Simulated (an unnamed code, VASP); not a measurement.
Two plane-wave programs on TaS2

INCAR

```
SYSTEM = TaS2
PREC = Accurate ; ENCUT = 400
EDIFF = 1E-6 ; ISMEAR = 0
SIGMA = 0.04 ; LREAL = .False.
LASPH = .True. ; NELM = 120
ALGO = Normal ; ISIF = 2
LWAVE = .False. ; LCHARG = .False.
LDIPOL = .True. ; IDIPOL = 3
DIPOL = 0.5 0.5 0.625 ; GGA = PS
IVDW = 13 ; NBANDS = 18
GGA_COMPAT = .False. ; NELMDL = -8
```

The input KPOINTS:

```
regular mesh
0
Gamma
  12 12 1
  0 0 0
```

Contents of POSCAR:

```
TaS2
1.0
    3.2677705840      0.0000000000      0.0000000000
   -1.6338852920      2.8299723394      0.0000000000
    0.0000000000      0.0000000000     24.6800000000
S Ta
2 1
Direct
    0.3333333333      0.6666666667      0.5614776790
    0.3333333333      0.6666666667      0.6883709522
    0.0000000000      0.0000000000      0.6247871113
```

Input for the unnamed code:

```yaml
crystal:
  lattice:
    - [3.267770584, 0.0, 0.0]
    - [-1.633885292, 2.8299723394, 0.0]
    - [0.0, 0.0, 24.68]
  atoms:
    - { symbol: S, position: [0.3333333333, 0.6666666667, 0.561477679] }
    - { symbol: Ta, position: [0.0, 0.0, 0.6247871113] }
    - { symbol: S, position: [0.3333333333, 0.6666666667, 0.6883709522] }
basis:
  ecutwfc: 420
kpoints:
  mp_grid: { grid: [12, 12, 1] }
hamiltonian:
  xc: pbesol
  dispersion: d4
scf:
  occupations: { method: gaussian, width: 0.04 }
  n_extra_bands: 7
  max_iter: 160
output:
  forces: true
  eigenvalues: true
  write_density: true
  write_potential: true
  elf: true
  volumetric_format: npy
efield:
  axis: 3
  dipole_correction: true
```

Alike in both runs: task single point; functional PBEsol; dispersion D4; k mesh 12 × 12 × 1; occupations gaussian, width 0.04 eV; no spin polarisation.

|  | VASP | unnamed code |
| --- | --- | --- |
| version | VASP 6.6.1 | unnamed code |
| potentials or method | VASP PAW PBE potentials, release 64 (S, Ta_pv), cutoff 400 eV | scalar-relativistic, plane waves, PAW |
| valence electrons in the cell | 23 | 25 |

```csv
,VASP,unnamed code,unnamed code less VASP
gap on the k mesh at the Fermi level (eV),none,none,-
rms of the force components (eV/Å),0.034,0.035,+0.0008
```

VASP's potentials were made for PBE, not for PBEsol. A gap of «none» marks a metal or a gap that the smearing closes. VASP's potentials hold 23 valence electrons a cell and the unnamed code's 25, so a difference there can come from the potentials and not from the codes. The unnamed code's warnings: xc potential rough in thin density.

Spin-orbit coupling is off throughout.

Time and hardware:

- unnamed code: 7 s of wall time on 2 threads of an Intel Xeon Platinum 8259CL (Skylake/Cascade Lake), started by `dft run input.yaml --threads 2 --pin off --max-ram 5120MiB --backend cpu --events-out ev --progress --plain --runs-dir out`.

Each run was timed once on a host shared with other jobs, which can slow it. A run may also have computed things that aren't shown. The unnamed code was a development build.
